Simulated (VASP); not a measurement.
# CuNiCO (P4/nmm) in VASP: a series of runs

CuNiCO is run at these levels: r2SCAN; tasks: single point.

All numbers are computed with VASP 6.6.1; they aren't measurements. Logs are shortened: lines on timing, memory, paths and dates and some standing lists are left out, and cuts for length are marked.

## Step 1: The cell of the first run

The structure is tetragonal, space group P4/nmm (No. 129). Conventional cell: a = 3.402 Å, b = 3.402 Å, c = 7.695 Å, α = 90.00°, β = 90.00°, γ = 90.00°. Cu (site symmetry -4m2) has 4 C at 2.08 Å and 4 Cu at 2.41 Å within 2.8 Å. Within 2.8 Å of C (site symmetry 4mm) lie 4 Cu at 2.08 Å. Within 2.5 Å of Ni (site symmetry -4m2) lie 4 O at 1.79 Å and 4 Ni at 2.41 Å. Within 2.4 Å of O (site symmetry 4mm) lie 4 Ni at 1.79 Å.

## Step 2: Single point, r2SCAN

POSCAR

```
CuNiCO
1.0
    3.4018710700      0.0000000000      0.0000000000
    0.0000000000      3.4018710700      0.0000000000
    0.0000000000      0.0000000000      7.6949096800
Cu C Ni O
2 2 2 2
Direct
    0.7500000000      0.2500000000      0.5000000000
    0.2500000000      0.7500000000      0.5000000000
    0.2500000000      0.2500000000      0.3442000000
    0.7500000000      0.7500000000      0.6558000000
    0.2500000000      0.7500000000      0.0000000000
    0.7500000000      0.2500000000      0.0000000000
    0.2500000000      0.2500000000      0.9256000000
    0.7500000000      0.7500000000      0.0744000000
```

INCAR.step1

```
SYSTEM = CuNiCO
  PREC = Accurate
  ENCUT = 660
  ISMEAR = 1
  SIGMA = 0.05
  LREAL = .False.
  LASPH = .True.
  NELM = 120
  NBANDS = 41
  GGA = PE
  ALGO = Normal
  EDIFF = 1E-5
  LWAVE = .True.
  LCHARG = .False.
  GGA_COMPAT = .False.
```

INCAR.step2

```
SYSTEM = CuNiCO
  PREC = Accurate
  ENCUT = 660
  EDIFF = 1E-6
  ISMEAR = 1
  SIGMA = 0.05
  LREAL = .False.
  LASPH = .True.
  NELM = 120
  ALGO = Normal
  ISIF = 2
  LWAVE = .False.
  LCHARG = .False.
  METAGGA = R2SCAN
  LMIXTAU = .True.
  NBANDS = 41
  ISTART = 1
  GGA_COMPAT = .False.
```

KPOINTS

```
regular mesh
0
Gamma
  5 5 3
  0 0 0
```

Potentials or basis: VASP PAW PBE potentials, release 64 (Cu, C, Ni, O).

Run with:

```sh
cat potpaw_PBE.64/Cu/POTCAR potpaw_PBE.64/C/POTCAR potpaw_PBE.64/Ni/POTCAR potpaw_PBE.64/O/POTCAR > POTCAR
cp INCAR.step1 INCAR
mpirun -np 1 vasp_std > vasp.out
cp INCAR.step2 INCAR
mpirun -np 1 vasp_std > vasp.out
```

OUTCAR:

```text
SYSTEM = CuNiCO
   PREC = Accurate
   ENCUT = 660
   EDIFF = 1E-6
   ISMEAR = 1
   LREAL = .False.
   LASPH = .True.
   NELM = 120
   ISIF = 2
   METAGGA = R2SCAN
   ISTART = 1

 ion  position               nearest neighbor table
   1  0.750  0.250  0.500-   3 2.08   4 2.08   4 2.08   3 2.08   2 2.41   2 2.41   2 2.41   2 2.41

   2  0.250  0.750  0.500-   3 2.08   4 2.08   3 2.08   4 2.08   1 2.41   1 2.41   1 2.41   1 2.41

   3  0.250  0.250  0.344-   1 2.08   2 2.08   2 2.08   1 2.08
   4  0.750  0.750  0.656-   1 2.08   2 2.08   1 2.08   2 2.08
   5  0.250  0.750  0.000-   7 1.79   8 1.79   7 1.79   8 1.79   6 2.41   6 2.41   6 2.41   6 2.41

   6  0.750  0.250  0.000-   7 1.79   8 1.79   8 1.79   7 1.79   5 2.41   5 2.41   5 2.41   5 2.41

   7  0.250  0.250  0.926-   5 1.79   6 1.79   5 1.79   6 1.79
   8  0.750  0.750  0.074-   5 1.79   6 1.79   6 1.79   5 1.79

  LATTYP: Found a simple tetragonal cell.
 ALAT       =     3.4018710700
 C/A-ratio  =     2.2619639374

  Lattice vectors:

 A1 = (   3.4018710700,   0.0000000000,   0.0000000000)
 A2 = (   0.0000000000,   3.4018710700,   0.0000000000)
 A3 = (   0.0000000000,   0.0000000000,   7.6949096800)

Analysis of symmetry for initial positions (statically):
=====================================================================
 Subroutine PRICEL returns:
 Original cell was already a primitive cell.

 Routine SETGRP: Setting up the symmetry group for a
 simple tetragonal supercell.

 Subroutine GETGRP returns: Found 16 space group operations
 (whereof  4 operations were pure point group operations)
 out of a pool of 16 trial point group operations.

The static configuration has the point symmetry C_2h.
 The point group associated with its full space group is D_4h.

Analysis of symmetry for dynamics (positions and initial velocities):
=====================================================================
 Subroutine PRICEL returns:
 Original cell was already a primitive cell.

 Routine SETGRP: Setting up the symmetry group for a
 simple tetragonal supercell.

 Subroutine GETGRP returns: Found 16 space group operations
 (whereof  4 operations were pure point group operations)
 out of a pool of 16 trial point group operations.

The dynamic configuration has the point symmetry C_2h.
[... 93 lines left out ...]
   ISPIN  =      1    spin polarized calculation?
   LNONCOLLINEAR =      F non collinear calculations
   LSORBIT =      F    spin-orbit coupling
   LASPH  =      T    aspherical Exc in radial PAW
   ENCUT  =  660.0 eV  48.51 Ry    6.96 a.u.   7.13  7.13 16.12*2*pi/ulx,y,z
   NELM   =    120;   NELMIN=  2; NELMDL=  0     # of ELM steps
   EDIFF  = 0.1E-05   stopping-criterion for ELM
   LREAL  =      F    real-space projection
[... 7 lines left out ...]
   TEBEG  =    0.0;   TEEND  =   0.0 temperature during run
   PSTRESS=    0.0 pullay stress
   NELECT =      62.0000    total number of electrons
   NUPDOWN=      -1.0000    fix difference up-down
   EMIN   =  10.00;   EMAX   =-10.00  energy-range for DOS
   EFERMI =   0.00;   METHOD = LEGACY
   ISMEAR =     1;   SIGMA  =   0.05  broadening in eV -4-tet -1-fermi 0-gaus
   EFERMI_NEDOS =   21; number of points for ismear=-14 and -15
   IALGO  =     38    algorithm
   IMIX   =      4    mixing-type and parameters
     AMIX     =   0.40;   BMIX     =  1.00
     AMIX_MAG =   1.60;   BMIX_MAG =  1.00
  volume/ion in A,a.u.               =      11.13        75.12
  Fermi-wavevector in a.u.,A,eV,Ry     =   1.450972  2.741939 28.644608  2.105319
  Thomas-Fermi vector in A             =   2.568523
   LORBIT       =      0    0 simple, 1 ext, 2 COOP (PROOUT), +10 PAW based schemes
   METAGGA = R2SCAN    functional components
   LHFCALC =     F    Hartree Fock is set to
   AEXX    =    0.0000 exact exchange contribution
   IVDW    =     0    specifies the selected vdW correction
   LEPSILON=     F    determine dielectric tensor
   LRPA    =     F    only Hartree local field effects (RPA)
 non-spin polarized calculation
 Methfessel and Paxton  Order N= 1 SIGMA  =   0.05
  energy-cutoff  :      660.00
  volume of cell :       89.05
 maximum number of plane-waves:      3442
 NGX is ok and might be reduce to    30

 number of electron      61.9999984 magnetization

 Free energy of the ion-electron system (eV)
  ---------------------------------------------------
  ext. energy  EPLUGINS =         0.00000000
  ---------------------------------------------------
  free energy    TOTEN  =       -70.01080913 eV

  energy without entropy =      -70.00897729  energy(sigma->0) =      -70.01019852

 E-fermi :   5.2605     XC(G=0): -12.0461

 val. band max:        5.2588891188   @ k =   0.0000   0.0000   0.0000
 cond. band min:       5.2670539376   @ k =   0.0000   0.0000   0.3333
 fundamental gap:      0.0081648188
 Fermi energy:         5.2605433323

 k-point     1 :       0.0000    0.0000    0.0000
  band No.  band energies     occupation
      1     -17.6529      2.00000
      2     -16.4636      2.00000
      3      -7.5641      2.00000
      4      -5.7114      2.00000
      5      -2.1268      2.00000
      6      -2.1268      2.00000
[... 517 lines left out ...]
     40      14.3646      0.00000
     41      14.6304      0.00000

------------------------ aborting loop because EDIFF is reached ----------------------------------------

  FORCE on cell =-STRESS in cart. coord.  units (eV):
  Direction    XX          YY          ZZ          XY          YZ          ZX
  --------------------------------------------------------------------------------------
  -------------------------------------------------------------------------------------
  Total       15.7527665     15.7527665     -7.3306604     -0.0000000      0.0000000     -0.0000000
  in kB      283.4184975    283.4184975   -131.8907864     -0.0000000      0.0000000     -0.0000000
  external PRESSURE =     144.9820696 kB  Pullay stress =       0.0000000 kB

 VOLUME and BASIS-vectors are now :
 -----------------------------------------------------------------------------
  energy-cutoff  :      660.00
  volume of cell :       89.05
      direct lattice vectors                 reciprocal lattice vectors
     3.401871070  0.000000000  0.000000000     0.293955879  0.000000000  0.000000000
     0.000000000  3.401871070  0.000000000     0.000000000  0.293955879  0.000000000
     0.000000000  0.000000000  7.694909680     0.000000000  0.000000000  0.129956041

 POSITION                                       TOTAL-FORCE (eV/Angst)
 -----------------------------------------------------------------------------------
      2.55140      0.85047      3.84745         0.000000      0.000000      0.000000
      0.85047      2.55140      3.84745         0.000000      0.000000      0.000000
      0.85047      0.85047      2.64859         0.000000      0.000000      2.614037
      2.55140      2.55140      5.04632        -0.000000      0.000000     -2.614037
      0.85047      2.55140      0.00000        -0.000000      0.000000      0.000000
      2.55140      0.85047      0.00000         0.000000     -0.000000      0.000000
      0.85047      0.85047      7.12241         0.000000     -0.000000     -0.607254
      2.55140      2.55140      0.57250        -0.000000     -0.000000      0.607254
 -----------------------------------------------------------------------------------
    total drift:                                0.000000      0.000000     -0.000000

  FREE ENERGIE OF THE ION-ELECTRON SYSTEM (eV)
  ---------------------------------------------------
  free  energy   TOTEN  =       -70.0108091331 eV

  energy  without entropy=      -70.0089772899  energy(sigma->0) =      -70.01019852
```

OUTCAR.step1:

```text
SYSTEM = CuNiCO
   PREC = Accurate
   ENCUT = 660
   ISMEAR = 1
   LREAL = .False.
   LASPH = .True.
[... 765 lines left out ...]
      2.55140      0.85047      0.00000         0.000000      0.000000      0.000000
      0.85047      0.85047      7.12241        -0.000000      0.000000     -1.135866
      2.55140      2.55140      0.57250        -0.000000     -0.000000      1.135866
 -----------------------------------------------------------------------------------
    total drift:                                0.000000      0.000000     -0.000000

  FREE ENERGIE OF THE ION-ELECTRON SYSTEM (eV)
  ---------------------------------------------------
  free  energy   TOTEN  =       -38.6541781869 eV

  energy  without entropy=      -38.6507489511  energy(sigma->0) =      -38.65303511
```

OSZICAR.step1:

```text
N       E                     dE             d eps       ncg     rms          rms(c)
DAV:   1     0.659279795311E+03    0.65928E+03   -0.32801E+04   984   0.253E+03
[... 12 lines left out ...]
DAV:  14    -0.386562519468E+02    0.25140E-01   -0.32263E-02  1712   0.120E+00    0.536E-01
DAV:  15    -0.386545675797E+02    0.16844E-02   -0.42993E-03  1702   0.617E-01    0.344E-01
DAV:  16    -0.386543803362E+02    0.18724E-03   -0.91786E-04  1552   0.392E-01    0.234E-01
DAV:  17    -0.386542246375E+02    0.15570E-03   -0.83185E-04  1150   0.201E-01    0.122E-01
DAV:  18    -0.386542274071E+02   -0.27696E-05   -0.39203E-04  1311   0.134E-01    0.115E-01
DAV:  19    -0.386541805917E+02    0.46815E-04   -0.12623E-04   752   0.651E-02    0.192E-02
DAV:  20    -0.386541781869E+02    0.24048E-05   -0.87482E-06   581   0.291E-02
   1 F= -.38654178E+02 E0= -.38653035E+02  d E =-.342924E-02
```

It took 6.2 min on 1 thread of Intel Xeon 8481C, shared host; peak memory 0.28 GiB.

What came out:

```yaml
Free_energy: -70.0108 eV
Pressure: 14.5 GPa
Largest_force: 2.614 eV/Å
Band_gap_on_the_k_mesh: zero (bands 31 and 32 overlap by 1.23 eV)
```

Forces on the atoms (eV/Å):
```
Cu   0.000  0.000  0.000
Cu   0.000  0.000  0.000
C    0.000  0.000  2.614
C    0.000  0.000 -2.614
Ni   0.000  0.000  0.000
Ni   0.000  0.000  0.000
O    0.000  0.000 -0.607
O    0.000  0.000  0.607
```

Caveat: the k points lie up to 0.37 Å⁻¹ apart, too coarse for converged energies and pressures of a metal; the PAW data sets were made with another functional, which shifts forces and pressure a little; the run has no spin polarisation.

## Step 3: Single point, r2SCAN

POSCAR is that of step 2.

INCAR.step1

```
SYSTEM = CuNiCO
ALGO     = Normal         ! electronic algorithm
EDIFF    = 1E-5           ! SCF threshold, eV
ENCUT    = 660            ! plane-wave cutoff, eV
GGA      = PE             ! functional
GGA_COMPAT= .False.      
ISMEAR   = 1              ! smearing method
LASPH    = .True.         ! aspherical terms in the spheres
LCHARG   = .False.        ! write CHGCAR
LREAL    = .False.        ! projectors in reciprocal space
LWAVE    = .True.         ! write WAVECAR
NBANDS   = 41             ! bands
NELM     = 120            ! most SCF steps
PREC     = Accurate       ! precision mode
SIGMA    = 0.1            ! smearing width, eV
```

INCAR.step2

```
SYSTEM = CuNiCO
ALGO     = Normal         ! electronic algorithm
EDIFF    = 1E-6           ! SCF threshold, eV
ENCUT    = 660            ! plane-wave cutoff, eV
GGA_COMPAT= .False.      
ISIF     = 2              ! what is computed and relaxed
ISMEAR   = 1              ! smearing method
ISTART   = 1            
LASPH    = .True.         ! aspherical terms in the spheres
LCHARG   = .False.        ! write CHGCAR
LMIXTAU  = .True.       
LREAL    = .False.        ! projectors in reciprocal space
LWAVE    = .False.        ! write WAVECAR
METAGGA  = R2SCAN         ! meta-GGA
NBANDS   = 41             ! bands
NELM     = 120            ! most SCF steps
PREC     = Accurate       ! precision mode
SIGMA    = 0.1            ! smearing width, eV
```

KPOINTS

```
k-points
0
Gamma
  5 5 3
  0 0 0
```

Potentials or basis: VASP PAW PBE potentials, release 64 (Cu, C, Ni, O).

Run with:

```sh
cat potpaw_PBE.64/Cu/POTCAR potpaw_PBE.64/C/POTCAR potpaw_PBE.64/Ni/POTCAR potpaw_PBE.64/O/POTCAR > POTCAR
cp INCAR.step1 INCAR
mpirun -np 1 vasp_std > vasp.out
cp INCAR.step2 INCAR
mpirun -np 1 vasp_std > vasp.out
```

It took 4.1 min on 1 thread of Intel Xeon 8481C, shared host; peak memory 0.28 GiB.

Results (log left out):

```
Free energy            : -70.0154 eV
Pressure               : 14.5 GPa
Largest force          : 2.597 eV/Å
Band gap on the k mesh : zero (bands 31 and 32 overlap by 1.22 eV)
```

Forces in eV/Å, atoms in the order of the input:
```
Cu   0.000  0.000  0.000
Cu   0.000  0.000  0.000
C    0.000  0.000  2.597
C    0.000  0.000 -2.597
Ni   0.000  0.000  0.000
Ni   0.000  0.000  0.000
O    0.000  0.000 -0.588
O    0.000  0.000  0.588
```

Stress tensor (GPa, compression positive):
```
 28.24   0.00   0.00
  0.00  28.24   0.00
  0.00   0.00 -13.08
```

Levels at points of the mesh, in eV from the Fermi level:
| k point | band 27 | band 28 | band 29 | band 30 | band 31 | band 32 | band 33 | band 34 | band 35 | band 36 |
| --- | --- | --- | --- | --- | --- | --- | --- | --- | --- | --- |
| (0.00, 0.00, 0.00) | -1.24 | -0.65 | -0.65 | -0.03 | -0.01 | -0.01 | 0.93 | 1.54 | 2.26 | 2.26 |

Caveat: the k points lie up to 0.37 Å⁻¹ apart, too coarse for converged energies and pressures of a metal; the PAW data sets were made with another functional, which shifts forces and pressure a little; the run has no spin polarisation. Spin polarisation is off, so any magnetic state and its effect on volume and gap are missing.
